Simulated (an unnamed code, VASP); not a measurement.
Mg4Cd in VASP and in the unnamed code

```
Mg Cd
1.0
     2.38740   -5.36222    0.00000
     2.38740    5.36222    0.00000
     0.00000    0.00000    4.80827
Mg Cd
4 1
Direct
  0.15057 0.84943 0.00000
  0.34526 0.65474 0.50000
  0.84943 0.15057 0.00000
  0.65474 0.34526 0.50000
  0.00000 0.00000 0.50000
```

Change from the starting cell: the structure that the rattled cell fell into.

Alike in both runs: functional PBE; k mesh 10 × 10 × 8; occupations gaussian, width 0.1 eV; no spin polarisation.

The unnamed code relaxed the structure, and its values are those at the end. VASP's run is a single point on that final structure, the one shown.

|  | VASP | unnamed code |
| --- | --- | --- |
| version | VASP 6.6.1 | unnamed code |
| potentials or method | VASP PAW PBE potentials, release 64 (Mg, Cd) | scalar-relativistic, plane waves, PAW |
| plane-wave cutoff (eV) | 520 | 420 |
| valence electrons in the cell | 20 | 60 |

```tsv
	VASP	unnamed code	unnamed code less VASP
gap on the k mesh at the Fermi level (eV)	none	none	-
pressure (GPa)	-0.1	0.0	+0.07
```

A gap of «none» marks a metal or a gap that the smearing closes. VASP's potentials hold 20 valence electrons a cell and the unnamed code's 60, so a difference there can come from the potentials and not from the codes.

Cost of the runs:

|  | VASP | unnamed code |
| --- | --- | --- |
| wall time | not given | 87 s |
| run on | 1 core | 1 thread |
| processor | virtual AMD Turin | AMD EPYC 9R45 (Zen 5) |
| launch command | `mpirun -np 1 vasp_std > vasp.out` | `dft run input.yaml --threads 1 --pin off --max-ram 3072MiB --backend cpu --events-out ev --progress --plain --runs-dir out` |

Each run was timed once on a host shared with other jobs, which can slow it. The unnamed code's time covers its whole relaxation, of 7 steps. The unnamed code was a development build.
